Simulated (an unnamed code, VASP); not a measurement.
Two plane-wave programs on Zn3In4O

The input INCAR:

```
SYSTEM = Zn3In4O
ALGO = Normal ; EDIFF = 1E-6
EDIFFG = -0.08 ; ENCUT = 600
GGA = PE ; IBRION = 2
ISIF = 3 ; ISMEAR = 0
LASPH = .True. ; LCHARG = .False.
LREAL = .False. ; LWAVE = .False.
NELM = 80 ; NSW = 36
PREC = Accurate ; SIGMA = 0.2
```

Contents of KPOINTS:

```
k-points
0
Gamma
  5 5 2
  0 0 0
```

POSCAR

```
Zn3In4O
1.0
    3.5180163700      0.0000000000      0.0000000000
    0.0000000000      3.5180163700      0.0000000000
    0.0000000000      0.0000000000     12.1893661600
Zn In O
3 4 1
Direct
    0.0000000000      0.0000000000      0.5000000000
    0.0000000000      0.0000000000      0.7441319800
    0.0000000000      0.0000000000      0.2558680200
    0.5000000000      0.0000000000      0.8666200000
    0.5000000000      0.0000000000      0.3779099900
    0.0000000000      0.5000000000      0.6220900100
    0.0000000000      0.5000000000      0.1333800000
    0.0000000000      0.0000000000      0.0000000000
```

Input for the unnamed code:

```yaml
crystal:
  lattice:
    - [3.51801637, 0.0, 0.0]
    - [0.0, 3.51801637, 0.0]
    - [0.0, 0.0, 12.18936616]
  atoms:
    - { symbol: Zn, position: [0.0, 0.0, 0.5] }
    - { symbol: Zn, position: [0.0, 0.0, 0.74413198] }
    - { symbol: Zn, position: [0.0, 0.0, 0.25586802] }
    - { symbol: In, position: [0.5, 0.0, 0.86662] }
    - { symbol: In, position: [0.5, 0.0, 0.37790999] }
    - { symbol: In, position: [0.0, 0.5, 0.62209001] }
    - { symbol: In, position: [0.0, 0.5, 0.13338] }
    - { symbol: O, position: [0.0, 0.0, 0.0] }
basis:
  ecutwfc: 420
kpoints:
  mp_grid: { grid: [5, 5, 2] }
hamiltonian:
  xc: pbe
scf:
  occupations: { method: gaussian, width: 0.2 }
  lower_state_search: "off"
output:
  forces: true
  stress: true
  eigenvalues: true
relax:
  adjacent_minimum: "off"
  f_tol: 0.08
  max_steps: 16
  cell: { stress_tol: 0.8 }
```

Change from the starting cell: species swapped into the Pt4SeS3 type (P-4m2, No. 115).

Alike in both runs: task relaxation of cell and atoms; functional PBE; k mesh 5 × 5 × 2; occupations gaussian, width 0.2 eV; no spin polarisation.

|  | VASP | unnamed code |
| --- | --- | --- |
| version | VASP 6.6.1 | unnamed code |
| potentials or method | VASP PAW PBE potentials, release 64 (Zn, In_d, O), cutoff 600 eV | scalar-relativistic, plane waves, PAW |
| valence electrons in the cell | 94 | 94 |

The unnamed code gave:

```
gap on the k mesh at the Fermi level, each at its own relaxed structure (eV) : none
relaxed volume (Å³/atom)                                                     : 22.45
relaxed cell length with the largest relative difference (Å)                 : 16.792
```

**Question.** What did VASP give for the same quantities?

**Answer.** gap on the k mesh at the Fermi level, each at its own relaxed structure (eV): none; relaxed volume (Å³/atom): 22.34; relaxed cell length with the largest relative difference (Å): 16.554.

A gap of «none» marks a metal or a gap that the smearing closes.

Noted on VASP's run: the volume moved by over 15 %.

Time and hardware:

|  | unnamed code | VASP |
| --- | --- | --- |
| wall time | 101 s | not given |
| run on | 1 thread | 1 core |
| processor | Intel Xeon 6975P-C (Granite Rapids) | AMD EPYC 9R45 (Zen 5) |
| launch command | `dft run input.yaml --threads 1 --pin off --max-ram 2560MiB --backend cpu --events-out ev --progress --plain --runs-dir out` | `mpirun -np 1 vasp_std > vasp.out` |

Each run was timed once on a host shared with other jobs, which can slow it. The unnamed code's time covers its whole relaxation, of 14 steps. The unnamed code was a development build.
